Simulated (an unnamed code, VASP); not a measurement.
**One calculation of Pt, two programs**

```xyz
1
Lattice="0.0000 1.9718 1.9718 1.9718 0.0000 1.9718 1.9718 1.9718 0.0000" Properties=species:S:1:pos:R:3 pbc="T T T"
Pt    0.0000    0.0000    0.0000
```

Alike in both runs: functional r2SCAN; k mesh 18 × 18 × 18; occupations fermi-dirac, width 0.15 eV; no spin polarisation.

The unnamed code relaxed the structure, and its values are those at the end. VASP's run is a single point on that final structure, the one shown.

```csv
,VASP,unnamed code
version,VASP 6.6.1,unnamed code
potentials or method,"VASP PAW PBE potentials, release 64 (Pt)","scalar-relativistic, plane waves, PAW"
plane-wave cutoff (eV),520,500
valence electrons in the cell,10,18
```

```tsv
	VASP	unnamed code	unnamed code less VASP
gap on the k mesh at the Fermi level (eV)	none	none	-
pressure (GPa)	0.7	0.0	-0.74
```

VASP's potentials were made for PBE, not for r2SCAN. A gap of «none» marks a metal or a gap that the smearing closes. VASP's potentials hold 10 valence electrons a cell and the unnamed code's 18, so a difference there can come from the potentials and not from the codes.

Neither program's run includes spin-orbit coupling.

Time and hardware:

|  | unnamed code | VASP |
| --- | --- | --- |
| wall time | 6.9 s | not given |
| run on | 4 threads | 1 core |
| processor | Intel Xeon Platinum 8259CL (Skylake/Cascade Lake) | Intel Xeon Platinum 8488C (Sapphire Rapids) |
| launch command | `dft run input.yaml --threads 4 --pin off --max-ram 10240MiB --backend cpu --events-out ev --progress --plain --runs-dir out` | `mpirun -np 1 vasp_std > vasp.out` |

Each time is that of a single run on a shared host, so it is rough. The unnamed code's time covers its whole relaxation, of 4 steps. The unnamed code was a development build.
